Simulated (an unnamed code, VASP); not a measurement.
**InGaAs2: VASP beside the unnamed code**

```
Ga In As
1.0
     4.15281    0.00000    0.00000
     0.00000    4.15281    0.00000
     0.00000    0.00000    5.87296
Ga In As
1 1 2
Cartesian
  0.0000 0.0000 0.0000
  2.0764 2.0764 2.9365
  0.0000 2.0764 1.4682
  2.0764 0.0000 4.4047
```

Alike in both runs: task relaxation of cell and atoms; functional PBEsol; k mesh 8 × 8 × 6; occupations gaussian, width 0.1 eV; no spin polarisation.

```csv
,VASP,unnamed code
version,VASP 6.6.1,unnamed code
potentials or method,"VASP PAW PBE potentials, release 64 (Ga_d, In_d, As)","scalar-relativistic, plane waves, PAW"
plane-wave cutoff (eV),600,420
valence electrons in the cell,36,56
```

VASP gave:

```
gap on the k mesh at the Fermi level, each at its own relaxed structure (eV)  : none
relaxed volume (Å³/atom)                                                      : 25.39
relaxed length of the cell vector where the two differ most in proportion (Å) : 5.906
```

Question: Which values does the unnamed code return?

Answer: gap on the k mesh at the Fermi level, each at its own relaxed structure (eV): none; relaxed volume (Å³/atom): 25.35; relaxed length of the cell vector where the two differ most in proportion (Å): 5.903.

VASP's potentials were made for PBE, not for PBEsol. A gap of «none» marks a metal or a gap that the smearing closes. VASP's potentials hold 36 valence electrons a cell and the unnamed code's 56, so a difference there can come from the potentials and not from the codes.

Time and hardware:

|  | VASP | unnamed code |
| --- | --- | --- |
| wall time | not given | 69 s |
| run on | 1 core | 2 threads |
| processor | Intel Xeon Platinum 8488C (Sapphire Rapids) | Arm Neoverse V1 |
| launch command | `mpirun -np 1 vasp_std > vasp.out` | `dft run input.yaml --threads 2 --pin off --max-ram 5120MiB --backend cpu --events-out ev --progress --plain --runs-dir out` |

Each time is that of a single run on a host shared with other jobs, which can slow it. The unnamed code's time covers its whole relaxation, of 6 steps. The unnamed code was a development build. These times show the scale of the cost.
